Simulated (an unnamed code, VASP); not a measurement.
## One calculation of NiO2, two programs

Contents of INCAR:

```
  ALGO = Normal
  EDIFF = 1E-6
  ENCUT = 700
  GGA = PS
  GGA_COMPAT = False
  ISIF = 2
  ISMEAR = 0
  LASPH = True
  LCHARG = False
  LREAL = False
  LWAVE = False
  NBANDS = 39
  NELM = 120
  PREC = Accurate
  SIGMA = 0.05
```

File KPOINTS:

```
k-points
0
Gamma
  12 12 4
```

The input POSCAR:

```
NiO2
1.0
    2.7833395248      0.0000000000      0.0000000000
   -1.3916697624      2.3742860948      0.0000000000
    0.0000000000      0.0000000000     10.8430490062
Ni O
2 4
Direct
    0.0000000000      0.0000000000      0.0000000000
    0.0000000000      0.0000000000      0.5000000000
    0.6666666667      0.3333333333      0.0860929541
    0.6666666667      0.3333333333      0.4139070459
    0.3333333333      0.6666666667      0.9139070459
    0.3333333333      0.6666666667      0.5860929541
```

Input for the unnamed code:

```yaml
crystal:
  lattice:
    - [2.7833395248, 0.0, 0.0]
    - [-1.3916697624, 2.3742860948, 0.0]
    - [0.0, 0.0, 10.8430490062]
  atoms:
    - { symbol: Ni, position: [0.0, 0.0, 0.0] }
    - { symbol: Ni, position: [0.0, 0.0, 0.5] }
    - { symbol: O, position: [0.6666666667, 0.3333333333, 0.0860929541] }
    - { symbol: O, position: [0.6666666667, 0.3333333333, 0.4139070459] }
    - { symbol: O, position: [0.3333333333, 0.6666666667, 0.9139070459] }
    - { symbol: O, position: [0.3333333333, 0.6666666667, 0.5860929541] }
basis:
  ecutwfc: 420
kpoints:
  mp_grid: { grid: [12, 12, 4] }
hamiltonian:
  xc: pbesol
scf:
  occupations: { method: gaussian, width: 0.05 }
output:
  forces: true
  stress: true
  eigenvalues: true
```

Change from the starting cell: strain -0.0150 x Voigt [0, 1, 0, 0, 0, 0], atoms carried along.

Alike in both runs: task single point; functional PBEsol; k mesh 12 × 12 × 4; occupations gaussian, width 0.05 eV; no spin polarisation.

|  | VASP | unnamed code |
| --- | --- | --- |
| version | VASP 6.6.1 | unnamed code |
| potentials or method | VASP PAW PBE potentials, release 64 (Ni_sv_GW, O) | scalar-relativistic, plane waves, PAW |
| plane-wave cutoff (eV) | 700 | 420 |
| valence electrons in the cell | 60 | 60 |

VASP gave:

```
gap on the k mesh at the Fermi level (eV)                     : 1.17
least direct gap on the mesh (eV)                             : 1.42
pressure (GPa)                                                : 3.1
traceless stress, the component that is largest in VASP (GPa) : 2.91
rms of the force components (eV/Å)                            : 0.122
```

Problem. What did the unnamed code give for the same quantities?

Solution. gap on the k mesh at the Fermi level (eV): 1.18; least direct gap on the mesh (eV): 1.43; pressure (GPa): 3.2; traceless stress, the component that is largest in VASP (GPa): 2.68; rms of the force components (eV/Å): 0.101.

VASP's potentials were made for PBE, not for PBEsol. Atom by atom the forces differ by 0.022 eV/Å (rms over components).

Cost of the runs:

|  | unnamed code | VASP |
| --- | --- | --- |
| wall time | 40 s | not given |
| run on | 1 thread | 1 core |
| processor | Intel Xeon at 2.5 GHz (Skylake/Cascade Lake) | Intel Xeon 6975P-C (Granite Rapids) |
| launch command | `dft run input.yaml --threads 1 --pin off --max-ram 2560MiB --backend cpu --events-out ev --progress --plain --runs-dir out` | `mpirun -np 1 vasp_std > vasp.out` |

Each time is that of a single run on a shared host, so it is rough. A time includes anything else that the run computed. The unnamed code was a development build. These times show the scale of the cost.
